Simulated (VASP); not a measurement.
BF:

```xyz
4
Lattice="3.4983 0.0000 0.0000 -1.7492 3.0296 0.0000 0.0000 0.0000 3.7549" Properties=species:S:1:pos:R:3 pbc="T T T"
B     0.0000    2.0198    0.0000
B     1.7492    1.0099    0.0000
F     0.0000    0.0000    0.0000
F     0.0000    0.0000    1.8775
```

The cell was generated, and may not be a known phase.

| Property | Result |
| --- | --- |
| Program | VASP 6.6.1 |
| Task | relaxation of cell and atoms |
| Functional | PBE |
| Potentials or basis | VASP PAW PBE potentials, release 64 (B, F) |
| Cutoff | 600 eV |
| k mesh | 6 × 6 × 5 |
| Occupations | gaussian, width 0.2 eV |
| Spin | no spin polarisation |

At the start: pressure 23.3 GPa; volume 9.95 Å³/atom.

Problem. How do energy, volume and symmetry change on relaxing?

Solution. Over 5 steps the energy falls by 280.4 meV/atom and the volume is 12.74 Å³/atom (+28.0 %); space group P6/mmm (No. 191, to 0.1 Å) before and after.

Step by step:
```
step  energy change (eV)  largest force (eV/Å)  pressure (GPa)  volume (Å³)
   1              0.0000                0.0000           23.33        39.80
   2             -0.9921                0.0000            1.82        48.60
   3             -1.0556                0.0000           -2.06        51.46
   4             -1.0577                0.0000           -3.03        52.27
   5             -1.1217                0.0000           -0.36        50.96
```

Final structure:
```
CELL_PARAMETERS angstrom
3.58583 0.00000 0.00000
-1.79292 3.10542 0.00000
0.00000 0.00000 4.57638
ATOMIC_POSITIONS crystal
B 0.33333 0.66667 0.00000
B 0.66667 0.33333 0.00000
F 0.00000 0.00000 0.00000
F 0.00000 0.00000 0.50000
```

Caveat: the volume moved by over 15 % at a fixed basis, so the end points are rough.

The PBE cell relaxation behind this (4 atoms in its input) needed 51 s of wall time on one MPI rank of Intel Xeon 8481C. Command: `mpirun -np 1 vasp_std > vasp.out`. The host was shared with other jobs.
